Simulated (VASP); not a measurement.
# P (P6_3/mmc) in VASP: further runs

P is run at these levels: LDA; tasks: single point.

Everything below comes from runs of VASP 6.6.1. Logs are shortened: lines on timing, memory, paths and dates and some standing lists are left out, and cuts for length are marked.

**1. The cell of the first run**

Symmetry: P6_3/mmc, No. 194, hexagonal system. The conventional cell has a = 2.675 Å, b = 2.675 Å, c = 4.467 Å, α = 90.00°, β = 90.00°, γ = 120.00°. Within 3.5 Å of P (site symmetry -6m2) lie 12 P at 2.67 to 2.72 Å.

This isn't the form of P at room conditions, which is orthorhombic.

**2. Single point, LDA**

The input, INCAR:

```
PREC     = Accurate       # precision mode
ENCUT    = 520            # plane-wave cutoff, eV
EDIFF    = 1E-7           # SCF threshold, eV
ISMEAR   = -1             # smearing method
SIGMA    = 0.02           # smearing width, eV
LREAL    = F              # projectors in reciprocal space
LASPH    = T              # aspherical terms in the spheres
NELM     = 60             # most SCF steps
ALGO     = Normal         # electronic algorithm
ISIF     = 2              # what is computed and relaxed
LWAVE    = F              # write WAVECAR
LCHARG   = T              # write CHGCAR
LELF     = T              # ELF
LVHAR    = T            
NBANDS   = 12             # bands
```

The input, KPOINTS:

```
regular mesh
0
Gamma
  18 18 10
```

The input, POSCAR:

```
P
1.0
    2.6746175390      0.0000000000      0.0000000000
   -1.3373087695      2.3162867342      0.0000000000
    0.0000000000      0.0000000000      4.4670992183
P
2
Direct
    0.3333333333      0.6666666667      0.2500000000
    0.6666666667      0.3333333333      0.7500000000
```

Potentials or basis: VASP PAW LDA potentials, release 64 (P).

Run with:

```bash
$ cat potpaw_LDA.64/P/POTCAR > POTCAR
$ mpirun -np 1 vasp_std > vasp.out
```

OUTCAR:

```text
PREC = Accurate
   ENCUT = 520
   EDIFF = 1E-7
   ISMEAR = -1
   LREAL = F
   LASPH = T
   NELM = 60
   ISIF = 2

 ion  position               nearest neighbor table
   1  0.333  0.667  0.250-   2 2.72   2 2.72   2 2.72   2 2.72   2 2.72   2 2.72
   2  0.667  0.333  0.750-   1 2.72   1 2.72   1 2.72   1 2.72   1 2.72   1 2.72

  LATTYP: Found a hexagonal cell.
 ALAT       =     2.6746175390
 C/A-ratio  =     1.6701824291

  Lattice vectors:

 A1 = (   2.6746175390,   0.0000000000,   0.0000000000)
 A2 = (  -1.3373087695,   2.3162867342,   0.0000000000)
 A3 = (   0.0000000000,   0.0000000000,   4.4670992183)

Analysis of symmetry for initial positions (statically):
=====================================================================
 Subroutine PRICEL returns:
 Original cell was already a primitive cell.

 Routine SETGRP: Setting up the symmetry group for a
 hexagonal supercell.

 Subroutine GETGRP returns: Found 24 space group operations
 (whereof 12 operations were pure point group operations)
 out of a pool of 24 trial point group operations.

The static configuration has the point symmetry D_3d.
 The point group associated with its full space group is D_6h.

Analysis of symmetry for dynamics (positions and initial velocities):
=====================================================================
 Subroutine PRICEL returns:
 Original cell was already a primitive cell.

 Routine SETGRP: Setting up the symmetry group for a
 hexagonal supercell.

 Subroutine GETGRP returns: Found 24 space group operations
 (whereof 12 operations were pure point group operations)
 out of a pool of 24 trial point group operations.

The dynamic configuration has the point symmetry D_3d.
 The point group associated with its full space group is D_6h.

 Subroutine INISYM returns: Found 24 space group operations
 (whereof 12 operations are pure point group operations),
 and found     1 'primitive' translations

----------------------------------------------------------------------------------------

                                     Primitive cell

  volume of cell :      27.6745

  direct lattice vectors                    reciprocal lattice vectors
     2.674617539  0.000000000  0.000000000     0.373885232  0.215862740  0.000000000
    -1.337308770  2.316286734  0.000000000     0.000000000  0.431725479  0.000000000
     0.000000000  0.000000000  4.467099218     0.000000000  0.000000000  0.223858919

  length of vectors
     2.674617539  2.674617539  4.467099218     0.431725479  0.431725479  0.223858919

  position of ions in fractional coordinates (direct lattice)
     0.333333333  0.666666667  0.250000000
[... 91 lines left out ...]
   EMIN   =  10.00;   EMAX   =-10.00  energy-range for DOS
   EFERMI =   0.00;   METHOD = LEGACY
   ISMEAR =    -1;   SIGMA  =   0.02  broadening in eV -4-tet -1-fermi 0-gaus
   EFERMI_NEDOS =   21; number of points for ismear=-14 and -15
   IALGO  =     38    algorithm
   IMIX   =      4    mixing-type and parameters
     AMIX     =   0.40;   BMIX     =  1.00
     AMIX_MAG =   1.60;   BMIX_MAG =  1.00
  volume/ion in A,a.u.               =      13.84        93.38
  Fermi-wavevector in a.u.,A,eV,Ry     =   1.166044  2.203504 18.499280  1.359659
  Thomas-Fermi vector in A             =   2.302562
   LORBIT       =      0    0 simple, 1 ext, 2 COOP (PROOUT), +10 PAW based schemes
   GGA     = CA    functional components
   LHFCALC =     F    Hartree Fock is set to
   AEXX    =    0.0000 exact exchange contribution
   IVDW    =     0    specifies the selected vdW correction
   LEPSILON=     F    determine dielectric tensor
   LRPA    =     F    only Hartree local field effects (RPA)
 non-spin polarized calculation
  energy-cutoff  :      520.00
  volume of cell :       27.67
 maximum number of plane-waves:       768
 NGX is ok and might be reduce to    20

 number of electron      10.0000000 magnetization

 number of electron       9.9999999 magnetization

 Free energy of the ion-electron system (eV)
  ---------------------------------------------------
  ext. energy  EPLUGINS =         0.00000000
  ---------------------------------------------------
  free energy    TOTEN  =       -10.70891388 eV

  energy without entropy =      -10.70801979  energy(sigma->0) =      -10.70846683

 E-fermi :  10.4422     XC(G=0): -11.7600

 val. band max:       10.4352921093   @ k =   0.2778   0.2222   0.3000
 cond. band min:      10.4596511107   @ k =   0.1667   0.1667   0.5000
 fundamental gap:      0.0243590015
 Fermi energy:        10.4422099402

 k-point     1 :       0.0000    0.0000    0.0000
  band No.  band energies     occupation
      1      -6.3463      2.00000
      2      -0.4942      2.00000
      3       1.9858      2.00000
      4      15.6899      0.00000
      5      15.6899      0.00000
      6      17.2833      0.00000
      7      17.4689      0.00000
      8      17.4689      0.00000
      9      21.2986      0.00000
     10      21.4717      0.00000
     11      22.4287      0.00000
     12      22.4287      0.00000
[... 331 lines left out ...]
 k-point    24 :       0.3889    0.1111    0.0000
  band No.  band energies     occupation
      1      -1.1273      2.00000
      2       1.8569      2.00000
      3       4.9136      2.00000
      4       6.8107      2.00000
      5       7.4830      2.00000
      6       9.2598      2.00000
      7      10.2307      1.99995
      8      13.8208      0.00000
      9      17.8492      0.00000
     10      18.0307      0.00000
     11      23.2456      0.00000
     12      23.3078      0.00000

 [... further k-points ...]

------------------------ aborting loop because EDIFF is reached ----------------------------------------

  FORCE on cell =-STRESS in cart. coord.  units (eV):
  Direction    XX          YY          ZZ          XY          YZ          ZX
  --------------------------------------------------------------------------------------
  -------------------------------------------------------------------------------------
  Total       -0.0061788     -0.0061788     -0.0101018      0.0000000     -0.0000000      0.0000000
  in kB       -0.3577159     -0.3577159     -0.5848291      0.0000000     -0.0000000      0.0000000
  external PRESSURE =      -0.4334203 kB  Pullay stress =       0.0000000 kB

 VOLUME and BASIS-vectors are now :
 -----------------------------------------------------------------------------
  energy-cutoff  :      520.00
  volume of cell :       27.67
      direct lattice vectors                 reciprocal lattice vectors
     2.674617539  0.000000000  0.000000000     0.373885232  0.215862740  0.000000000
    -1.337308770  2.316286734  0.000000000     0.000000000  0.431725479  0.000000000
     0.000000000  0.000000000  4.467099218     0.000000000  0.000000000  0.223858919

 POSITION                                       TOTAL-FORCE (eV/Angst)
 -----------------------------------------------------------------------------------
     -0.00000      1.54419      1.11677        -0.000000      0.000000      0.000000
      1.33731      0.77210      3.35032         0.000000     -0.000000      0.000000
 -----------------------------------------------------------------------------------
    total drift:                               -0.000000      0.000000     -0.000000

  FREE ENERGIE OF THE ION-ELECTRON SYSTEM (eV)
  ---------------------------------------------------
  free  energy   TOTEN  =       -10.7089138775 eV

  energy  without entropy=      -10.7080197893  energy(sigma->0) =      -10.70846683
```

stdout:

```text
POSCAR found type information on POSCAR P
 POSCAR found :  1 types and       2 ions
 scaLAPACK will be used
 LDA part: xc-table for (Slater(with rela. corr.)+CA(PZ))
 , standard interpolation
 POSCAR, INCAR and KPOINTS ok, starting setup
 FFT: planning ... GRIDC
 FFT: planning ... GRID_SOFT
 FFT: planning ... GRID
 WAVECAR not read
 entering main loop
```

Run time: 26 s. Hardware: 1 thread of Intel Xeon (Emerald Rapids), shared host; peak memory 0.16 GiB.

Results:

| Property | Result |
| --- | --- |
| Free energy | -10.7089 eV |
| Pressure | 0.0 GPa |
| Band gap on the k mesh | zero (bands 5 and 6 overlap by 11.20 eV) |

Levels at points of the mesh, in eV from the Fermi level:
```
           k point  band 1  band 2  band 3  band 4  band 5  band 6  band 7  band 8  band 9  band 10
(0.00, 0.00, 0.00)  -16.79  -10.94   -8.46    5.25    5.25    6.84    7.03    7.03   10.86    11.03
(0.50, 0.00, 0.00)  -11.00   -9.67   -4.89   -4.13   -3.29   -1.02    0.99    4.78    5.08    10.03
(0.00, 0.00, 0.50)  -15.05  -15.05   -1.26   -1.26    6.23    6.23    6.23    6.23   11.41    11.41
(0.50, 0.00, 0.50)   -9.48   -9.48   -7.63   -7.63    2.43    2.43    2.62    2.62    6.72     6.72
```

**3. Single point, LDA**

This run uses another cell than the first one, of 14.11 Å³/atom.

The input, INCAR:

```
SYSTEM = P
PREC     = Accurate       ! precision mode
ENCUT    = 520            ! plane-wave cutoff, eV
EDIFF    = 1E-6           ! SCF threshold, eV
ISMEAR   = -1             ! smearing method
SIGMA    = 0.02           ! smearing width, eV
LREAL    = .FALSE.        ! projectors in reciprocal space
LASPH    = .TRUE.         ! aspherical terms in the spheres
NELM     = 60             ! most SCF steps
ALGO     = Normal         ! electronic algorithm
ISIF     = 2              ! what is computed and relaxed
LWAVE    = .FALSE.        ! write WAVECAR
LCHARG   = .TRUE.         ! write CHGCAR
GGA      = CA             ! functional
LELF     = .TRUE.         ! ELF
LVHAR    = .TRUE.       
NBANDS   = 12             ! bands
```

The input, KPOINTS:

```
Automatic mesh
0
G
  18 18 10
  0 0 0
```

The input, POSCAR:

```
P
1.0
    2.6923307542      0.0000000000      0.0000000000
   -1.3461653771      2.3316268285      0.0000000000
    0.0000000000      0.0000000000      4.4966835190
P
2
Direct
    0.3333333333      0.6666666667      0.2500000000
    0.6666666667      0.3333333333      0.7500000000
```

Potentials or basis: VASP PAW LDA potentials, release 64 (P).

Run with:

```bash
$ cat potpaw_LDA.64/P/POTCAR > POTCAR
$ mpirun -np 1 vasp_std > vasp.out
```

OUTCAR:

```text
SYSTEM = P
   PREC = Accurate
   ENCUT = 520
   EDIFF = 1E-6
   ISMEAR = -1
   LREAL = .FALSE.
   LASPH = .TRUE.
   NELM = 60
   ISIF = 2
   GGA = CA

 ion  position               nearest neighbor table
   1  0.333  0.667  0.250-   2 2.73   2 2.73   2 2.73   2 2.73   2 2.73   2 2.73
   2  0.667  0.333  0.750-   1 2.73   1 2.73   1 2.73   1 2.73   1 2.73   1 2.73

  LATTYP: Found a hexagonal cell.
 ALAT       =     2.6923307542
 C/A-ratio  =     1.6701824291

  Lattice vectors:

 A1 = (   2.6923307542,   0.0000000000,   0.0000000000)
 A2 = (  -1.3461653771,   2.3316268285,   0.0000000000)
 A3 = (   0.0000000000,   0.0000000000,   4.4966835190)

Analysis of symmetry for initial positions (statically):
=====================================================================
 Subroutine PRICEL returns:
 Original cell was already a primitive cell.

 Routine SETGRP: Setting up the symmetry group for a
 hexagonal supercell.

 Subroutine GETGRP returns: Found 24 space group operations
 (whereof 12 operations were pure point group operations)
 out of a pool of 24 trial point group operations.

The static configuration has the point symmetry D_3d.
 The point group associated with its full space group is D_6h.

Analysis of symmetry for dynamics (positions and initial velocities):
=====================================================================
 Subroutine PRICEL returns:
 Original cell was already a primitive cell.

 Routine SETGRP: Setting up the symmetry group for a
 hexagonal supercell.

 Subroutine GETGRP returns: Found 24 space group operations
 (whereof 12 operations were pure point group operations)
 out of a pool of 24 trial point group operations.

The dynamic configuration has the point symmetry D_3d.
 The point group associated with its full space group is D_6h.

 Subroutine INISYM returns: Found 24 space group operations
 (whereof 12 operations are pure point group operations),
[... 123 lines left out ...]
   AEXX    =    0.0000 exact exchange contribution
   IVDW    =     0    specifies the selected vdW correction
   LEPSILON=     F    determine dielectric tensor
   LRPA    =     F    only Hartree local field effects (RPA)
 non-spin polarized calculation
  energy-cutoff  :      520.00
  volume of cell :       28.23
 maximum number of plane-waves:       780
 NGX is ok and might be reduce to    20

 number of electron      10.0000000 magnetization

 number of electron       9.9999999 magnetization

 Free energy of the ion-electron system (eV)
  ---------------------------------------------------
  ext. energy  EPLUGINS =         0.00000000
  ---------------------------------------------------
  free energy    TOTEN  =       -10.70526848 eV

  energy without entropy =      -10.70426143  energy(sigma->0) =      -10.70476495

 E-fermi :  10.1544     XC(G=0): -11.6747

 val. band max:       10.1471093201   @ k =   0.2778   0.2222   0.3000
 cond. band min:      10.1716355218   @ k =   0.3889   0.1111   0.5000
 fundamental gap:      0.0245262017
 Fermi energy:        10.1544295046

 k-point     1 :       0.0000    0.0000    0.0000
  band No.  band energies     occupation
      1      -6.4289      2.00000
      2      -0.7096      2.00000
      3       1.8583      2.00000
      4      15.2678      0.00000
      5      15.2678      0.00000
      6      16.8111      0.00000
      7      17.0134      0.00000
      8      17.0134      0.00000
      9      20.9738      0.00000
     10      21.0356      0.00000
     11      22.0537      0.00000
     12      22.0537      0.00000
[... 331 lines left out ...]
 k-point    24 :       0.3889    0.1111    0.0000
  band No.  band energies     occupation
      1      -1.3004      2.00000
      2       1.6320      2.00000
      3       4.6600      2.00000
      4       6.6042      2.00000
      5       7.1844      2.00000
      6       9.0096      2.00000
      7       9.9855      1.99957
      8      13.4377      0.00000
      9      17.5335      0.00000
     10      17.6937      0.00000
     11      22.8124      0.00000
     12      22.8768      0.00000

 [... further k-points ...]

------------------------ aborting loop because EDIFF is reached ----------------------------------------

  FORCE on cell =-STRESS in cart. coord.  units (eV):
  Direction    XX          YY          ZZ          XY          YZ          ZX
  --------------------------------------------------------------------------------------
  -------------------------------------------------------------------------------------
  Total       -0.3863314     -0.3863314     -0.3648719      0.0000000      0.0000000      0.0000000
  in kB      -21.9275873    -21.9275873    -20.7095741      0.0000000      0.0000000      0.0000000
  external PRESSURE =     -21.5215829 kB  Pullay stress =       0.0000000 kB

 VOLUME and BASIS-vectors are now :
 -----------------------------------------------------------------------------
  energy-cutoff  :      520.00
  volume of cell :       28.23
      direct lattice vectors                 reciprocal lattice vectors
     2.692330754  0.000000000  0.000000000     0.371425390  0.214442549  0.000000000
    -1.346165377  2.331626829  0.000000000     0.000000000  0.428885098  0.000000000
     0.000000000  0.000000000  4.496683519     0.000000000  0.000000000  0.222386120

 POSITION                                       TOTAL-FORCE (eV/Angst)
 -----------------------------------------------------------------------------------
     -0.00000      1.55442      1.12417        -0.000000      0.000000      0.000000
      1.34617      0.77721      3.37251         0.000000     -0.000000      0.000000
 -----------------------------------------------------------------------------------
    total drift:                               -0.000000      0.000000     -0.000000

  FREE ENERGIE OF THE ION-ELECTRON SYSTEM (eV)
  ---------------------------------------------------
  free  energy   TOTEN  =       -10.7052684753 eV

  energy  without entropy=      -10.7042614255  energy(sigma->0) =      -10.70476495
```

stdout:

```text
POSCAR found type information on POSCAR P
 POSCAR found :  1 types and       2 ions
 scaLAPACK will be used
 LDA part: xc-table for (Slater(with rela. corr.)+CA(PZ))
 , standard interpolation
 POSCAR, INCAR and KPOINTS ok, starting setup
 FFT: planning ... GRIDC
 FFT: planning ... GRID_SOFT
 FFT: planning ... GRID
 WAVECAR not read
 entering main loop
```

Run time: 20 s. Hardware: 1 thread of Intel Xeon 8481C, shared host; peak memory 0.17 GiB.

What came out:

| Property | Result |
| --- | --- |
| Free energy | -10.7053 eV |
| Pressure | -2.2 GPa |
| Band gap on the k mesh | zero (bands 5 and 6 overlap by 10.93 eV) |

[end of part 1 of 2]

The gap in the log of VASP goes by the Fermi energy; the results here count the filled bands.